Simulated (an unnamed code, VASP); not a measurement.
**Two plane-wave programs on Pd**

The input INCAR:

```
PREC     = Accurate       # precision mode
ENCUT    = 520            # plane-wave cutoff, eV
EDIFF    = 1E-7           # SCF threshold, eV
ISMEAR   = -1             # smearing method
SIGMA    = 0.05           # smearing width, eV
LREAL    = False          # projectors in reciprocal space
LASPH    = True           # aspherical terms in the spheres
NELM     = 150            # most SCF steps
ALGO     = Normal         # electronic algorithm
ISIF     = 2              # what is computed and relaxed
LWAVE    = False          # write WAVECAR
LCHARG   = False          # write CHGCAR
ISPIN    = 2              # spin polarisation
MAGMOM   = 0.5            # initial moments
LORBIT   = 11             # projections on sites
LMAXMIX  = 4              # l up to which the mixer works
GGA      = RP             # functional
NBANDS   = 15             # bands
```

Contents of KPOINTS:

```
Automatic mesh
0
Gamma
  16 16 16
```

Contents of POSCAR:

```
Pd
1.0
   -1.6454965499      1.6454965499      1.6454965499
    1.6454965499     -1.6454965499      1.6454965499
    1.6454965499      1.6454965499     -1.6454965499
Pd
1
Direct
    0.0000000000      0.0000000000      0.0000000000
```

Input for the unnamed code:

```yaml
crystal:
  lattice:
    - [-1.6454965499, 1.6454965499, 1.6454965499]
    - [1.6454965499, -1.6454965499, 1.6454965499]
    - [1.6454965499, 1.6454965499, -1.6454965499]
  atoms:
    - { symbol: Pd, position: [0.0, 0.0, 0.0], spin: 0.5 }
hamiltonian:
  xc: rpbe
  pseudopotentials:
    kind: paw
    paw:
      Pd: "pseudopotentials/Pd.paw"
basis:
  ecutwfc: 420
  fft_grid_basis: typed
kpoints:
  mp_grid: { grid: [16, 16, 16], shift: [0, 0, 0] }
magnetization:
  spin_polarized: true
scf:
  occupations: { method: fermi_dirac, width: 0.05 }
  lower_state_search: "off"
output:
  stress: true
```

Alike in both runs: task single point; functional RPBE; k mesh 16 × 16 × 16; occupations fermi-dirac, width 0.05 eV; collinear spin.

|  | VASP | unnamed code |
| --- | --- | --- |
| version | VASP 6.6.1 | unnamed code |
| potentials or method | VASP PAW PBE potentials, release 64 (Pd) | plane waves (420 eV) with PAW, scalar-relativistic |
| plane-wave cutoff (eV) | 520 | 420 |
| valence electrons in the cell | 10 | 18 |

The unnamed code gave:

| Quantity | Value |
| --- | --- |
| pressure (GPa) | -11.8 |
| net moment per atom (μB) | 0.00 |

**Question.** What did VASP give for the same quantities?

**Answer.** Pressure (GPa): -12.0; net moment per atom (μB): 0.00.

VASP's potentials were made for PBE, not for RPBE. The functional is the same, so the differences come from potentials, cutoffs and numerics. VASP's potentials hold 10 valence electrons a cell and the unnamed code's 18, so a difference there can come from the potentials and not from the codes. The unnamed code's warnings: seeded moment not kept.
